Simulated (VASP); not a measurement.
# Co (P6_3/mmc) in VASP: a series of runs, part 3 of 3

VASP 6.6.1. Earlier steps stand in the parts before.

## Step 5: Single point, LDA (9.17 Å³/atom)

This run uses another cell than the first one, of 9.17 Å³/atom.

The input, INCAR:

```
ALGO = Fast
EDIFF = 1E-6
ENCUT = 520
ISIF = 2
ISMEAR = 0
LASPH = T
LCHARG = T
LELF = T
LREAL = F
LVHAR = T
LWAVE = F
NBANDS = 16
NELM = 60
PREC = Accurate
SIGMA = 0.15
```

The input, KPOINTS:

```
k-points
0
Gamma
  24 24 12
```

The input, POSCAR:

```
Co
1.0
    2.3593161362      0.0000000000      0.0000000000
   -1.1796580681      2.0432277095      0.0000000000
    0.0000000000      0.0000000000      3.8057344492
Co
2
Direct
    0.6666666667      0.3333333333      0.2500000000
    0.3333333333      0.6666666667      0.7500000000
```

Potentials or basis: VASP PAW LDA potentials, release 64 (Co).

The run is started by

```bash
cat potpaw_LDA.64/Co/POTCAR > POTCAR
mpirun -np 1 vasp_std > vasp.out
```

OUTCAR:

```text
EDIFF = 1E-6
   ENCUT = 520
   ISIF = 2
   ISMEAR = 0
   LASPH = T
   LREAL = F
   NELM = 60
   PREC = Accurate

 ion  position               nearest neighbor table
   1  0.667  0.333  0.250-   2 2.34   2 2.34   2 2.34   2 2.34   2 2.34   2 2.34
   2  0.333  0.667  0.750-   1 2.34   1 2.34   1 2.34   1 2.34   1 2.34   1 2.34

  LATTYP: Found a hexagonal cell.
 ALAT       =     2.3593161362
 C/A-ratio  =     1.6130667657

  Lattice vectors:

 A1 = (   2.3593161362,   0.0000000000,   0.0000000000)
 A2 = (  -1.1796580681,   2.0432277095,   0.0000000000)
 A3 = (   0.0000000000,   0.0000000000,   3.8057344492)

Analysis of symmetry for initial positions (statically):
=====================================================================
 Subroutine PRICEL returns:
 Original cell was already a primitive cell.

 Routine SETGRP: Setting up the symmetry group for a
 hexagonal supercell.

 Subroutine GETGRP returns: Found 24 space group operations
 (whereof 12 operations were pure point group operations)
 out of a pool of 24 trial point group operations.

The static configuration has the point symmetry D_3d.
 The point group associated with its full space group is D_6h.

Analysis of symmetry for dynamics (positions and initial velocities):
=====================================================================
 Subroutine PRICEL returns:
 Original cell was already a primitive cell.

 Routine SETGRP: Setting up the symmetry group for a
 hexagonal supercell.

 Subroutine GETGRP returns: Found 24 space group operations
 (whereof 12 operations were pure point group operations)
 out of a pool of 24 trial point group operations.

The dynamic configuration has the point symmetry D_3d.
 The point group associated with its full space group is D_6h.

 Subroutine INISYM returns: Found 24 space group operations
 (whereof 12 operations are pure point group operations),
 and found     1 'primitive' translations

----------------------------------------------------------------------------------------

                                     Primitive cell

  volume of cell :      18.3460

  direct lattice vectors                    reciprocal lattice vectors
     2.359316136  0.000000000  0.000000000     0.423851634  0.244710855  0.000000000
    -1.179658068  2.043227709  0.000000000     0.000000000  0.489421710  0.000000000
     0.000000000  0.000000000  3.805734449     0.000000000  0.000000000  0.262761371

  length of vectors
     2.359316136  2.359316136  3.805734449     0.489421710  0.489421710  0.262761371

  position of ions in fractional coordinates (direct lattice)
     0.666666667  0.333333333  0.250000000
     0.333333333  0.666666667  0.750000000

  ion indices of the primitive-cell ions
   primitive index   ion index
                 1           1
                 2           2

----------------------------------------------------------------------------------------

 KPOINTS: k-points

Automatic generation of k-mesh.
 Grid dimensions read from file:
 generate k-points for:   24   24   12

 Generating k-lattice:

  Cartesian coordinates                     Fractional coordinates (reciprocal lattice)
     0.017660485  0.010196286  0.000000000     0.041666667  0.000000000  0.000000000
     0.000000000  0.020392571  0.000000000     0.000000000  0.041666667  0.000000000
     0.000000000  0.000000000  0.021896781     0.000000000  0.000000000  0.083333333

  Length of vectors
     0.020392571  0.020392571  0.021896781

  Shift w.r.t. Gamma in fractional coordinates (k-lattice)
     0.000000000  0.000000000  0.000000000

 Subroutine IBZKPT returns following result:
 ===========================================

 Found    427 irreducible k-points:

 Following reciprocal coordinates:
            Coordinates               Weight
  0.000000  0.000000  0.000000      1.000000
  0.041667  0.000000  0.000000      6.000000
  0.083333  0.000000  0.000000      6.000000
  0.125000  0.000000  0.000000      6.000000
  0.166667  0.000000  0.000000      6.000000
  0.208333  0.000000  0.000000      6.000000
[... 16 lines left out ...]
  0.416667  0.041667  0.000000     12.000000
  0.458333  0.041667  0.000000     12.000000
 [... further k-points ...]
   k-points           NKPTS =    427   k-points in BZ     NKDIM =    427   number of bands    NBANDS=     16
   number of dos      NEDOS =    301   number of ions     NIONS =      2
   total plane-waves  NPLWV =   9072
   dimension x,y,z NGX =    18 NGY =   18 NGZ =   28
   dimension x,y,z NGXF=    36 NGYF=   36 NGZF=   56
   ions per type =               2
   NGX,Y,Z   is equivalent  to a cutoff of  12.68, 12.68, 12.23 a.u.
   NGXF,Y,Z  is equivalent  to a cutoff of  25.37, 25.37, 24.46 a.u.
 SYSTEM =  unknown system
   PREC   = accura    normal or accurate (medium, high low for compatibility)
   ISTART =      0    job   : 0-new  1-cont  2-samecut
   ICHARG =      2    charge: 1-file 2-atom 10-const
   ISPIN  =      1    spin polarized calculation?
   LNONCOLLINEAR =      F non collinear calculations
   LSORBIT =      F    spin-orbit coupling
   LASPH  =      T    aspherical Exc in radial PAW
   ENCUT  =  520.0 eV  38.22 Ry    6.18 a.u.   4.39  4.39  7.08*2*pi/ulx,y,z
   NELM   =     60;   NELMIN=  2; NELMDL= -5     # of ELM steps
   EDIFF  = 0.1E-05   stopping-criterion for ELM
   LREAL  =      F    real-space projection
   EDIFFG = 0.1E-04   stopping-criterion for IOM
   NSW    =      0    number of steps for IOM
   IBRION =     -1    ionic relax: 0-MD 1-quasi-New 2-CG
   NFREE  =      0    steps in history (QN), initial steepest desc. (CG)
   ISIF   =      2    stress and relaxation
   ISYM   =      2    0-nonsym 1-usesym 2-fastsym
   POTIM  = 0.5000    time-step for ionic-motion
   TEBEG  =    0.0;   TEEND  =   0.0 temperature during run
   PSTRESS=    0.0 pullay stress
   NELECT =      18.0000    total number of electrons
   NUPDOWN=      -1.0000    fix difference up-down
   EMIN   =  10.00;   EMAX   =-10.00  energy-range for DOS
   EFERMI =   0.00;   METHOD = LEGACY
   ISMEAR =     0;   SIGMA  =   0.15  broadening in eV -4-tet -1-fermi 0-gaus
   EFERMI_NEDOS =   21; number of points for ismear=-14 and -15
   IALGO  =     68    algorithm
   IMIX   =      4    mixing-type and parameters
     AMIX     =   0.40;   BMIX     =  1.00
     AMIX_MAG =   1.60;   BMIX_MAG =  1.00
  volume/ion in A,a.u.               =       9.17        61.90
  Fermi-wavevector in a.u.,A,eV,Ry     =   1.626741  3.074096 36.004931  2.646288
  Thomas-Fermi vector in A             =   2.719651
   LORBIT       =      0    0 simple, 1 ext, 2 COOP (PROOUT), +10 PAW based schemes
   GGA     = CA    functional components
   LHFCALC =     F    Hartree Fock is set to
   AEXX    =    0.0000 exact exchange contribution
   IVDW    =     0    specifies the selected vdW correction
   LEPSILON=     F    determine dielectric tensor
   LRPA    =     F    only Hartree local field effects (RPA)
 non-spin polarized calculation
 RMM-DIIS sequential band-by-band and
 Gauss-broadening in eV      SIGMA  =   0.15
  energy-cutoff  :      520.00
  volume of cell :       18.35
 maximum number of plane-waves:       525
 NGX is ok and might be reduce to    18
   NGX =  9   NGY =  9   NGZ = 15

 number of electron      18.0000011 magnetization

 Free energy of the ion-electron system (eV)
  ---------------------------------------------------
  ext. energy  EPLUGINS =         0.00000000
  ---------------------------------------------------
  free energy    TOTEN  =       -16.06822492 eV

  energy without entropy =      -16.01592089  energy(sigma->0) =      -16.04207290

 E-fermi :  12.6513     XC(G=0): -14.7674

 val. band max:       12.6508995324   @ k =   0.2083   0.2083   0.0000
 cond. band min:      12.6517264509   @ k =   0.1250   0.0000   0.3333
 fundamental gap:      0.0008269185
 Fermi energy:        12.6512507527

 k-point     1 :       0.0000    0.0000    0.0000
  band No.  band energies     occupation
      1       2.6997      2.00000
      2       6.9433      2.00000
      3      10.3269      2.00000
      4      10.3610      2.00000
      5      10.3610      2.00000
      6      10.8046      2.00000
[... 8 lines left out ...]
     15      39.5730      0.00000
     16      39.8582      0.00000
[... 419 lines left out ...]
 k-point    24 :       0.4583    0.0417    0.0000
  band No.  band energies     occupation
      1       7.4043      2.00000
      2       7.5241      2.00000
      3       7.7726      2.00000
      4       9.9934      2.00000
      5      10.1209      2.00000
      6      10.4004      2.00000
[... 8 lines left out ...]
     15      27.4639      0.00000
     16      28.5561      0.00000

 [... further k-points ...]

------------------------ aborting loop because EDIFF is reached ----------------------------------------

  FORCE on cell =-STRESS in cart. coord.  units (eV):
  Direction    XX          YY          ZZ          XY          YZ          ZX
  --------------------------------------------------------------------------------------
  -------------------------------------------------------------------------------------
  Total        1.7593837      1.7593837      1.7678375     -0.0000000      0.0000000      0.0000000
  in kB      153.6490066    153.6490066    154.3872875     -0.0000000      0.0000000      0.0000000
  external PRESSURE =     153.8951003 kB  Pullay stress =       0.0000000 kB

 VOLUME and BASIS-vectors are now :
 -----------------------------------------------------------------------------
  energy-cutoff  :      520.00
  volume of cell :       18.35
      direct lattice vectors                 reciprocal lattice vectors
     2.359316136  0.000000000  0.000000000     0.423851634  0.244710855  0.000000000
    -1.179658068  2.043227709  0.000000000     0.000000000  0.489421710  0.000000000
     0.000000000  0.000000000  3.805734449     0.000000000  0.000000000  0.262761371

 POSITION                                       TOTAL-FORCE (eV/Angst)
 -----------------------------------------------------------------------------------
      1.17966      0.68108      0.95143         0.000000     -0.000000      0.000000
     -0.00000      1.36215      2.85430        -0.000000      0.000000      0.000000
 -----------------------------------------------------------------------------------
    total drift:                                0.000000     -0.000000     -0.000000

  FREE ENERGIE OF THE ION-ELECTRON SYSTEM (eV)
  ---------------------------------------------------
  free  energy   TOTEN  =       -16.0682249163 eV

  energy  without entropy=      -16.0159208880  energy(sigma->0) =      -16.04207290
```

OSZICAR:

```text
N       E                     dE             d eps       ncg     rms          rms(c)
DAV:   1     0.731877708942E+02    0.73188E+02   -0.84723E+03 14312   0.162E+03
DAV:   2    -0.163084702635E+02   -0.89496E+02   -0.81891E+02 13728   0.245E+02
DAV:   3    -0.186230908100E+02   -0.23146E+01   -0.22662E+01 16864   0.536E+01
DAV:   4    -0.186624390063E+02   -0.39348E-01   -0.39337E-01 19008   0.538E+00
DAV:   5    -0.186627863095E+02   -0.34730E-03   -0.34729E-03 17200   0.481E-01    0.176E+01
RMM:   6    -0.163710509756E+02    0.22917E+01   -0.93390E+00 15377   0.426E+01    0.482E+00
RMM:   7    -0.161315586762E+02    0.23949E+00   -0.10532E+00 15424   0.158E+01    0.293E+00
RMM:   8    -0.160734020841E+02    0.58157E-01   -0.74814E-02 17534   0.226E+00    0.660E-01
RMM:   9    -0.160690167797E+02    0.43853E-02   -0.14382E-02 17734   0.152E+00    0.316E-01
RMM:  10    -0.160685364988E+02    0.48028E-03   -0.47733E-03 19042   0.481E-01    0.155E-01
RMM:  11    -0.160681760085E+02    0.36049E-03   -0.14174E-03 15981   0.502E-01    0.276E-02
RMM:  12    -0.160682201164E+02   -0.44108E-04   -0.61305E-04 20303   0.159E-01    0.145E-02
RMM:  13    -0.160682284582E+02   -0.83418E-05   -0.55688E-05 20121   0.554E-02    0.239E-02
RMM:  14    -0.160682247951E+02    0.36631E-05   -0.11216E-05 16193   0.379E-02    0.161E-02
RMM:  15    -0.160682249163E+02   -0.12112E-06   -0.50105E-06 10967   0.177E-02
   1 F= -.16068225E+02 E0= -.16042073E+02  d E =-.523040E-01
```

Wall time 98 s (1 thread of Intel Xeon Platinum 8488C (Sapphire Rapids), shared host); peak memory 0.21 GiB.

Results:

| Property | Result |
| --- | --- |
| Free energy | -16.0682 eV |
| Pressure | 15.4 GPa |
| Band gap on the k mesh | zero (bands 9 and 10 overlap by 1.85 eV) |

Levels at points of the mesh, in eV from the Fermi level:
```tsv
k point	band 7	band 8	band 9	band 10	band 11	band 12
(0.00, 0.00, 0.00)	-1.85	-1.39	-1.39	-0.14	0.11	0.11
(0.50, 0.00, 0.00)	-1.79	0.30	0.44	0.50	2.27	4.59
(0.00, 0.00, 0.50)	-2.38	-2.38	-0.30	-0.30	-0.30	-0.30
(0.50, 0.00, 0.50)	-0.45	-0.45	0.42	0.42	2.12	2.12
```

Caveat: the cell stands under pressure; the run has no spin polarisation. Spin polarisation is off, so any magnetic state and its effect on volume and gap are missing.

## Step 6: Summary

| cell | further INCAR settings | gap on the mesh (eV) | pressure (GPa) |
| --- | --- | --- | --- |
| a = 2.557, b = 2.557, c = 4.124 Å, angles 90.0, 90.0, 120.0°, 2 atoms | ALGO = Fast; EDIFF = 1e-06; NBANDS = 16 | none | -38.1 |
| a = 2.616, b = 2.616, c = 4.220 Å, angles 90.0, 90.0, 120.0°, 2 atoms | ALGO = Fast; EDIFF = 1e-07; NBANDS = 16 | none | -43.5 |
| a = 2.286, b = 2.286, c = 3.687 Å, angles 90.0, 90.0, 120.0°, 2 atoms | ALGO = Fast; EDIFF = 1e-07; NBANDS = 16 | none | 60.8 |
| a = 2.359, b = 2.359, c = 3.806 Å, angles 90.0, 90.0, 120.0°, 2 atoms | ALGO = Fast; EDIFF = 1e-06; NBANDS = 16 | none | 15.4 |

Alike in all rows: task single point; level LDA; potentials or basis VASP PAW LDA potentials, release 64 (Co); no spin polarisation; k mesh 24 × 24 × 12; cutoff (eV) 520; smearing gaussian 0.15 eV.

Caveats: the run has no spin polarisation; the cell stands under tension (at least some runs); the cell stands under pressure (at least some runs).

Absolute energies hang on the potentials; compare differences alone.
